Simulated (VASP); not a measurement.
# Te2Mo in VASP: single point with PBEsol+D4

Aim: the single point of Te2Mo with PBEsol+D4.

Program: VASP 6.6.1. These are calculated values, not measurements. Logs are shortened: lines on timing, memory, paths and dates and some standing lists are left out, and cuts for length are marked.

## Step 1: The cell of the first run

The cell holds a slab with vacuum, 3 atoms: a = 3.409 Å, b = 3.409 Å, c = 21.820 Å, α = 90.00°, β = 90.00°, γ = 120.00°.

## Step 2: Single point, PBEsol+D4

Input file INCAR:

```
  PREC = Accurate
  ENCUT = 400
  EDIFF = 1E-6
  ISMEAR = 0
  SIGMA = 0.04
  LREAL = False
  LASPH = True
  NELM = 120
  ALGO = Normal
  ISIF = 2
  LWAVE = False
  LCHARG = False
  LDIPOL = True
  IDIPOL = 3
  DIPOL = 0.5 0.5 0.424
  GGA = PS
  IVDW = 13
  NBANDS = 20
  GGA_COMPAT = False
  NELMDL = -8
```

Input file KPOINTS:

```
Automatic mesh
0
Gamma
  12 12 1
```

Input file POSCAR:

```
Te2Mo
1.0
    3.4092511634      0.0000000000      0.0000000000
   -1.7046255817      2.9524981153      0.0000000000
    0.0000000000      0.0000000000     21.8200000000
Te Mo
2 1
Direct
    0.6666666667      0.3333333333      0.3403601249
    0.6666666667      0.3333333333      0.5083784468
    0.3333333333      0.6666666667      0.4241940269
```

Potentials or basis: VASP PAW PBE potentials, release 64 (Te, Mo_sv).

Started as:

```sh
$ cat potpaw_PBE.64/Te/POTCAR potpaw_PBE.64/Mo_sv/POTCAR > POTCAR
$ mpirun -np 1 vasp_std > vasp.out
```

OUTCAR:

```text
PREC = Accurate
   ENCUT = 400
   EDIFF = 1E-6
   ISMEAR = 0
   LREAL = False
   LASPH = True
   NELM = 120
   ISIF = 2
   GGA = PS
   IVDW = 13
   NELMDL = -8

 ion  position               nearest neighbor table
   1  0.667  0.333  0.340-   3 2.69   3 2.69   3 2.69   2 3.67
   2  0.667  0.333  0.508-   3 2.69   3 2.69   3 2.69   1 3.67
   3  0.333  0.667  0.424-   1 2.69   1 2.69   1 2.69   2 2.69   2 2.69   2 2.69

  LATTYP: Found a hexagonal cell.
 ALAT       =     3.4092511634
 C/A-ratio  =     6.4002324716

  Lattice vectors:

 A1 = (   3.4092511634,   0.0000000000,   0.0000000000)
 A2 = (  -1.7046255817,   2.9524981153,   0.0000000000)
 A3 = (   0.0000000000,   0.0000000000,  21.8200000000)

Analysis of symmetry for initial positions (statically):
=====================================================================
 Subroutine PRICEL returns:
 Original cell was already a primitive cell.

 Routine SETGRP: Setting up the symmetry group for a
 hexagonal supercell.

 Subroutine GETGRP returns: Found  6 space group operations
 (whereof  6 operations were pure point group operations)
 out of a pool of 24 trial point group operations.

The static configuration has the point symmetry C_3v.

Analysis of symmetry for dynamics (positions and initial velocities):
=====================================================================
 Subroutine PRICEL returns:
 Original cell was already a primitive cell.

 Routine SETGRP: Setting up the symmetry group for a
 hexagonal supercell.

 Subroutine GETGRP returns: Found  6 space group operations
 (whereof  6 operations were pure point group operations)
 out of a pool of 24 trial point group operations.

The dynamic configuration has the point symmetry C_3v.

 Subroutine INISYM returns: Found  6 space group operations
 (whereof  6 operations are pure point group operations),
 and found     1 'primitive' translations

----------------------------------------------------------------------------------------

                                     Primitive cell

  volume of cell :     219.6359

  direct lattice vectors                    reciprocal lattice vectors
     3.409251163  0.000000000  0.000000000     0.293319545  0.169348118  0.000000000
    -1.704625582  2.952498115  0.000000000     0.000000000  0.338696237  0.000000000
     0.000000000  0.000000000 21.820000000     0.000000000  0.000000000  0.045829514

  length of vectors
     3.409251163  3.409251163 21.820000000     0.338696237  0.338696237  0.045829514

  position of ions in fractional coordinates (direct lattice)
     0.666666667  0.333333333  0.340360125
     0.666666667  0.333333333  0.508378447
     0.333333333  0.666666667  0.424194027

  ion indices of the primitive-cell ions
   primitive index   ion index
                 1           1
                 2           2
                 3           3

----------------------------------------------------------------------------------------

 KPOINTS: Automatic mesh

Automatic generation of k-mesh.
 Grid dimensions read from file:
 generate k-points for:   12   12    1

 Generating k-lattice:

  Cartesian coordinates                     Fractional coordinates (reciprocal lattice)
     0.024443295  0.014112343  0.000000000     0.083333333  0.000000000  0.000000000
     0.000000000  0.028224686  0.000000000     0.000000000  0.083333333  0.000000000
     0.000000000  0.000000000  0.045829514     0.000000000  0.000000000  1.000000000

  Length of vectors
     0.028224686  0.028224686  0.045829514

  Shift w.r.t. Gamma in fractional coordinates (k-lattice)
     0.000000000  0.000000000  0.000000000

 Subroutine IBZKPT returns following result:
 ===========================================

 Found     19 irreducible k-points:

 Following reciprocal coordinates:
            Coordinates               Weight
  0.000000  0.000000  0.000000      1.000000
  0.083333 -0.000000  0.000000      6.000000
  0.166667 -0.000000  0.000000      6.000000
  0.250000  0.000000  0.000000      6.000000
  0.333333 -0.000000  0.000000      6.000000
  0.416667 -0.000000  0.000000      6.000000
[... 11 lines left out ...]
  0.333333  0.250000  0.000000     12.000000
  0.333333  0.333333  0.000000      2.000000
   k-points           NKPTS =     19   k-points in BZ     NKDIM =     19   number of bands    NBANDS=     20
   number of dos      NEDOS =    301   number of ions     NIONS =      3
   total plane-waves  NPLWV =  82944
   dimension x,y,z NGX =    24 NGY =   24 NGZ =  144
   dimension x,y,z NGXF=    48 NGYF=   48 NGZF=  288
   ions per type =               2   1
   NGX,Y,Z   is equivalent  to a cutoff of  11.70, 11.70, 10.97 a.u.
   NGXF,Y,Z  is equivalent  to a cutoff of  23.41, 23.41, 21.94 a.u.
 SYSTEM =  unknown system
   PREC   = accura    normal or accurate (medium, high low for compatibility)
   ISTART =      0    job   : 0-new  1-cont  2-samecut
   ICHARG =      2    charge: 1-file 2-atom 10-const
   ISPIN  =      1    spin polarized calculation?
   LNONCOLLINEAR =      F non collinear calculations
   LSORBIT =      F    spin-orbit coupling
   LASPH  =      T    aspherical Exc in radial PAW
   ENCUT  =  400.0 eV  29.40 Ry    5.42 a.u.   5.56  5.56 35.58*2*pi/ulx,y,z
   NELM   =    120;   NELMIN=  2; NELMDL= -8     # of ELM steps
   EDIFF  = 0.1E-05   stopping-criterion for ELM
   LREAL  =      F    real-space projection
[... 7 lines left out ...]
   TEBEG  =    0.0;   TEEND  =   0.0 temperature during run
   PSTRESS=    0.0 pullay stress
   NELECT =      26.0000    total number of electrons
   NUPDOWN=      -1.0000    fix difference up-down
   EMIN   =  10.00;   EMAX   =-10.00  energy-range for DOS
   EFERMI =   0.00;   METHOD = LEGACY
   ISMEAR =     0;   SIGMA  =   0.04  broadening in eV -4-tet -1-fermi 0-gaus
   EFERMI_NEDOS =   21; number of points for ismear=-14 and -15
   IALGO  =     38    algorithm
   IMIX   =      4    mixing-type and parameters
     AMIX     =   0.40;   BMIX     =  1.00
     AMIX_MAG =   1.60;   BMIX_MAG =  1.00
  volume/ion in A,a.u.               =      73.21       494.06
  Fermi-wavevector in a.u.,A,eV,Ry     =   0.803831  1.519021  8.791330  0.646144
  Thomas-Fermi vector in A             =   1.911773
   LORBIT       =      0    0 simple, 1 ext, 2 COOP (PROOUT), +10 PAW based schemes
   GGA     = PS    functional components
   LHFCALC =     F    Hartree Fock is set to
   AEXX    =    0.0000 exact exchange contribution
   IVDW    =    13    specifies the selected vdW correction
   LEPSILON=     F    determine dielectric tensor
   LRPA    =     F    only Hartree local field effects (RPA)
 non-spin polarized calculation
 Gauss-broadening in eV      SIGMA  =   0.04
  energy-cutoff  :      400.00
  volume of cell :      219.64
 maximum number of plane-waves:      4053
 NGX is ok and might be reduce to    24
   NGX = 11   NGY = 11   NGZ = 71

 dipolmoment           0.000000      0.000000      0.000096 electrons x Angstroem

 number of electron      25.9999997 magnetization

 dipolmoment           0.000000      0.000000     -0.000578 electrons x Angstroem

 Free energy of the ion-electron system (eV)
  ---------------------------------------------------
  ext. energy  EPLUGINS =         0.00000000
  ---------------------------------------------------
  free energy    TOTEN  =       -19.56998060 eV

  energy without entropy =      -19.56998060  energy(sigma->0) =      -19.56998060

 E-fermi :  -0.2023     XC(G=0):  -4.0018

 val. band max:       -0.4872174400   @ k =   0.5000   0.0000   0.0000
 cond. band min:       0.7098651319   @ k =   0.2500   0.1667   0.0000
 fundamental gap:      1.1970825719
 Fermi energy:        -0.2023420547

 k-point     1 :       0.0000    0.0000    0.0000
  band No.  band energies     occupation
      1     -60.9781      2.00000
      2     -35.2488      2.00000
      3     -35.0149      2.00000
      4     -35.0149      2.00000
      5     -13.5665      2.00000
      6     -12.6422      2.00000
[... 12 lines left out ...]
     19       3.9763      0.00000
     20       4.6368      0.00000

 k-point     2 :       0.0833   -0.0000    0.0000
  band No.  band energies     occupation
      1     -60.9771      2.00000
      2     -35.2462      2.00000
      3     -35.0274      2.00000
      4     -35.0179      2.00000
      5     -13.4559      2.00000
      6     -12.5628      2.00000
[... 12 lines left out ...]
     19       4.1046      0.00000
     20       4.7688      0.00000

 k-point     3 :       0.1667   -0.0000    0.0000
  band No.  band energies     occupation
      1     -60.9743      2.00000
      2     -35.2386      2.00000
      3     -35.0612      2.00000
      4     -35.0257      2.00000
      5     -13.1329      2.00000
      6     -12.3312      2.00000
[... 12 lines left out ...]
     19       4.4754      0.00000
     20       5.1089      0.00000

 k-point     4 :       0.2500    0.0000    0.0000
  band No.  band energies     occupation
      1     -60.9705      2.00000
      2     -35.2283      2.00000
      3     -35.1071      2.00000
      4     -35.0363      2.00000
      5     -12.6269      2.00000
      6     -11.9702      2.00000
[... 12 lines left out ...]
     19       5.0527      0.00000
     20       5.6431      0.00000

 k-point     5 :       0.3333   -0.0000    0.0000
  band No.  band energies     occupation
      1     -60.9667      2.00000
      2     -35.2181      2.00000
      3     -35.1527      2.00000
      4     -35.0469      2.00000
      5     -12.0034      2.00000
      6     -11.5341      2.00000
[... 12 lines left out ...]
     19       5.5284      0.00000
     20       5.5703      0.00000
[... 238 lines left out ...]
      6     -10.8359      2.00000
[... 12 lines left out ...]
     19       6.3860      0.00000
     20       6.6938      0.00000

 k-point    17 :       0.2500    0.2500    0.0000
  band No.  band energies     occupation
      1     -60.9628      2.00000
      2     -35.2078      2.00000
      3     -35.1640      2.00000
      4     -35.0922      2.00000
      5     -11.2378      2.00000
      6     -10.9987      2.00000
[... 12 lines left out ...]
     19       6.0351      0.00000
     20       6.5042      0.00000

 k-point    18 :       0.3333    0.2500    0.0000
  band No.  band energies     occupation
      1     -60.9614      2.00000
      2     -35.2040      2.00000
      3     -35.1664      2.00000
      4     -35.1104      2.00000
      5     -10.8799      2.00000
      6     -10.7564      2.00000
[... 12 lines left out ...]
     19       5.5943      0.00000
     20       6.6116      0.00000

 k-point    19 :       0.3333    0.3333    0.0000
  band No.  band energies     occupation
      1     -60.9609      2.00000
      2     -35.2027      2.00000
      3     -35.1527      2.00000
      4     -35.1317      2.00000
      5     -10.7506      2.00000
      6     -10.6640      2.00000
[... 12 lines left out ...]
     19       4.8114      0.00000
     20       6.7827      0.00000

------------------------ aborting loop because EDIFF is reached ----------------------------------------

 vacuum level on the upper side and lower side of the slab       (xc-potential included)        -0.015        -0.005

  DFT-D4 for vdW energy calculation

  Edisp (eV):   -0.70741

  FORCE on cell =-STRESS in cart. coord.  units (eV):
  Direction    XX          YY          ZZ          XY          YZ          ZX
  --------------------------------------------------------------------------------------
  -------------------------------------------------------------------------------------
  Total       1.11489     1.11489    -0.06790    -0.00000     0.00000     0.00000
  in kB       8.13277     8.13277    -0.49532    -0.00000     0.00000     0.00000
  external pressure =        5.26 kB  Pullay stress =        0.00 kB

 VOLUME and BASIS-vectors are now :
 -----------------------------------------------------------------------------
  energy-cutoff  :      400.00
  volume of cell :      219.64
      direct lattice vectors                 reciprocal lattice vectors
     3.409251163  0.000000000  0.000000000     0.293319545  0.169348118  0.000000000
    -1.704625582  2.952498115  0.000000000     0.000000000  0.338696237  0.000000000
     0.000000000  0.000000000 21.820000000     0.000000000  0.000000000  0.045829514

 POSITION                                       TOTAL-FORCE (eV/Angst)
 -----------------------------------------------------------------------------------
      1.70463      0.98417      7.42666        -0.000000      0.000000     -0.052321
      1.70463      0.98417     11.09282         0.000000      0.000000     -0.035750
     -0.00000      1.96833      9.25591        -0.000000     -0.000000      0.088071
 -----------------------------------------------------------------------------------
    total drift:                                0.000000     -0.000000     -0.000288

  FREE ENERGIE OF THE ION-ELECTRON SYSTEM (eV)
  ---------------------------------------------------
  free  energy   TOTEN  =       -20.2773937162 eV

  energy  without entropy=      -20.2773937162  energy(sigma->0) =      -20.27739372

 vacuum level on the upper side and lower side of the slab         4.324         4.335
```

Wall time 69 s (1 thread of AMD EPYC 9R45 (Zen 5), shared host); peak memory 0.25 GiB.

What came out:

```yaml
Free_energy: -20.2774 eV
Largest_force: 0.088 eV/Å
Band_gap_on_the_k_mesh: 1.20 eV (least direct gap 1.42 eV)
Dispersion_energy_per_atom: -0.236 eV
```

Forces on the atoms (eV/Å):
```
Te   0.000  0.000 -0.052
Te   0.000  0.000 -0.036
Mo   0.000  0.000  0.088
```

Caveat: the PAW data sets were made with another functional, which shifts forces and pressure a little; spin-orbit coupling is left out, which moves the levels of the heavy elements.
